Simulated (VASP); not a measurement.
Runs of VASP 6.6.1 on NaCl. The structure is that of space group Pm-3m (No. 221), or close to it. The cells are those of the table. 

| level | cell | cutoff (eV) | gap on the mesh (eV) | pressure (GPa) |
| --- | --- | --- | --- | --- |
| r2SCAN | a = 3.499 Å, 2 atoms | 550 | (d) | -1.1 |
| r2SCAN | a = 3.316 Å, 2 atoms | 550 | (a) | 4.8 |
| r2SCAN | a = 3.414 Å, 2 atoms | 550 | 5.11 | (b) |
| r2SCAN | a = 3.213 Å, 2 atoms | 550 | 5.98 | 10.8 |
| r2SCAN | a = 3.506 Å, 2 atoms | 550 | 4.80 | -1.3 |
| r2SCAN | a = 3.366 Å, 2 atoms | 550 | 5.29 | 2.8 |
| r2SCAN | a = 3.507 Å, 2 atoms | 550 | 4.80 | -1.3 |
| PBE | a = 3.507 Å, 2 atoms | 500 | 3.96 | -0.1 |
| r2SCAN | a = 3.102 Å, 2 atoms | 550 | (c) | 20.3 |
| r2SCAN | a = 3.461 Å, 2 atoms | 550 | 4.95 | -0.3 |
| PBE | a = 3.502 Å, 2 atoms | 500 | 3.98 | 0.0 |
| r2SCAN | a = 3.265 Å, 2 atoms | 550 | 5.72 | 7.3 |

Alike in all rows: task single point; potentials or basis VASP PAW PBE potentials, release 64 (Na_pv, Cl); no spin polarisation; k mesh 6 × 6 × 6; smearing gaussian 0.05 eV.

Problem. Estimate the missing entries.

Solution. (a) 5.49; (b) 1.2; (c) 5.83; (d) 4.83.

Caveats: the PAW data sets were made with another functional, which shifts forces and pressure a little (at least some runs); the cell stands under pressure (at least some runs).

A k mesh can miss the band edges.

Wall-clock times with 2 atoms in the input: PBE single point (2 runs), 7.8 to 11 s each; r2SCAN single point (10 runs), 15 to 36 s each. They ran on one MPI rank of AMD EPYC 7R13 (Zen 3) or Intel Xeon Platinum 8488C (Sapphire Rapids). Launch command: `mpirun -np 1 vasp_std > vasp.out`. Each time covers all that its run computed. The hosts were shared with other jobs.
